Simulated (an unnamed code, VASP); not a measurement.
ZrSe3 in VASP and in the unnamed code

```
Zr Se
1.0
     5.33866    0.00000    0.01691
     0.00000    3.71337    0.00000
    -1.18413    0.00000    9.41050
Zr Se
2 6
Direct
  0.28408 0.25000 0.65765
  0.71592 0.75000 0.34235
  0.76222 0.25000 0.55509
  0.23778 0.75000 0.44491
  0.45338 0.25000 0.17453
  0.54662 0.75000 0.82547
  0.89941 0.25000 0.17035
  0.10059 0.75000 0.82965
```

Alike in both runs: functional PBEsol; k mesh 8 × 10 × 4; occupations gaussian, width 0.1 eV; no spin polarisation.

The unnamed code relaxed the structure, and its values are those at the end. VASP's run is a single point on that final structure, the one shown.

|  | VASP | unnamed code |
| --- | --- | --- |
| version | VASP 6.6.1 | unnamed code |
| potentials or method | VASP PAW PBE potentials, release 64 (Zr_sv, Se), cutoff 520 eV | scalar-relativistic, plane waves, PAW |
| valence electrons in the cell | 60 | 120 |

|  | VASP | unnamed code | unnamed code less VASP |
| --- | --- | --- | --- |
| gap on the k mesh at the Fermi level (eV) | none | none | - |
| pressure (GPa) | 0.2 | 0.0 | -0.20 |
| rms of the force components (eV/Å) | 0.021 | 0.001 | -0.0202 |

VASP's potentials were made for PBE, not for PBEsol. A gap of «none» marks a metal or a gap that the smearing closes. VASP's potentials hold 60 valence electrons a cell and the unnamed code's 120, so a difference there can come from the potentials and not from the codes.

How long it took:

|  | VASP | unnamed code |
| --- | --- | --- |
| wall time | not given | 180 s |
| run on | 1 core | 4 threads |
| processor | AMD EPYC 9R14 (Zen 4) | Arm Neoverse V2 |
| launch command | `mpirun -np 1 vasp_std > vasp.out` | `dft run input.yaml --threads 4 --pin off --max-ram 10240MiB --backend cpu --events-out ev --progress --plain --runs-dir out` |

Each run was timed once on a shared host, so it is rough. The unnamed code's time covers its whole relaxation, of 9 steps. The unnamed code was a development build. These times show the scale of the cost.
